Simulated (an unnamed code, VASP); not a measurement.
**Two plane-wave programs on CsI**

File POSCAR:

```
CsI
1.0
    4.6660155488      0.0000000000      0.0000000000
    0.0000000000      4.6660155488      0.0000000000
    0.0000000000      0.0000000000      4.6660155488
Cs I
1 1
Direct
    0.0000000000      0.0000000000      0.0000000000
    0.5000000000      0.5000000000      0.5000000000
```

The input INCAR.step1:

```
PREC = Accurate ; ENCUT = 400
EDIFF = 1E-5 ; ISMEAR = 0
SIGMA = 0.02 ; LREAL = F
LASPH = T ; NELM = 120
ALGO = Normal ; ISIF = 2
LWAVE = T ; LCHARG = F
GGA = PE ; NBANDS = 15
GGA_COMPAT = F
```

Contents of INCAR.step2:

```
PREC = Accurate ; ENCUT = 400
EDIFF = 1E-6 ; ISMEAR = 0
SIGMA = 0.02 ; LREAL = F
LASPH = T ; NELM = 120
ALGO = Normal ; ISIF = 2
LWAVE = F ; LCHARG = F
GGA = PE ; LHFCALC = T
AEXX = 0.25 ; PRECFOCK = Normal
ISTART = 1 ; NBANDS = 15
GGA_COMPAT = F
```

KPOINTS

```
regular mesh
0
Gamma
  4 4 4
```

Input for the unnamed code:

```yaml
crystal:
  lattice:
    - [4.6660155488, 0.0, 0.0]
    - [0.0, 4.6660155488, 0.0]
    - [0.0, 0.0, 4.6660155488]
  atoms:
    - { symbol: Cs, position: [0.0, 0.0, 0.0] }
    - { symbol: I, position: [0.5, 0.5, 0.5] }
basis:
  ecutwfc: 420
kpoints:
  mp_grid: { grid: [4, 4, 4] }
  band_path:
    path:
      - [[0.0, 0.0, 0.0], [0.0, 0.5, 0.0], [0.5, 0.5, 0.0], [0.0, 0.0, 0.0], [0.5, 0.5, 0.5], [0.0, 0.5, 0.0]]
      - [[0.5, 0.5, 0.5], [0.5, 0.5, 0.0]]
    npoints: 4
hamiltonian:
  xc: pbe0
scf:
  occupations: { method: gaussian, width: 0.02 }
output:
  forces: true
  stress: true
  eigenvalues: true
  populations: true
  dos: { projected: true, de: 0.02 }
  bader: false
  write_density: true
  write_potential: true
  elf: true
  volumetric_format: npy
```

Alike in both runs: task single point; functional PBE0; k mesh 4 × 4 × 4; occupations gaussian, width 0.02 eV; no spin polarisation.

|  | VASP | unnamed code |
| --- | --- | --- |
| version | VASP 6.6.1 | unnamed code |
| potentials or method | VASP PAW PBE potentials, release 64 (Cs_sv, I) | scalar-relativistic, plane waves, PAW |
| plane-wave cutoff (eV) | 400 | 420 |
| valence electrons in the cell | 16 | 26 |

```tsv
	VASP	unnamed code	unnamed code less VASP
gap on the k mesh at the Fermi level (eV)	5.35	5.35	-0.001
least direct gap on the mesh (eV)	5.46	5.46	-0.003
pressure (GPa)	-0.3	-0.2	+0.05
```

VASP's potentials hold 16 valence electrons a cell and the unnamed code's 26, so a difference there can come from the potentials and not from the codes. The unnamed code's warnings: stress exchange threshold loose, stress scf threshold loose.

Neither program's run includes spin-orbit coupling.

How long it took:

- unnamed code: 159 s of wall time on 2 threads of an Arm Neoverse V1, started by `dft run input.yaml --threads 2 --pin off --max-ram 5120MiB --backend cpu --events-out ev --progress --plain --runs-dir out`.

Each time is that of a single run on a shared host, so it is rough. A run may also have computed things that aren't shown. The unnamed code was a development build.
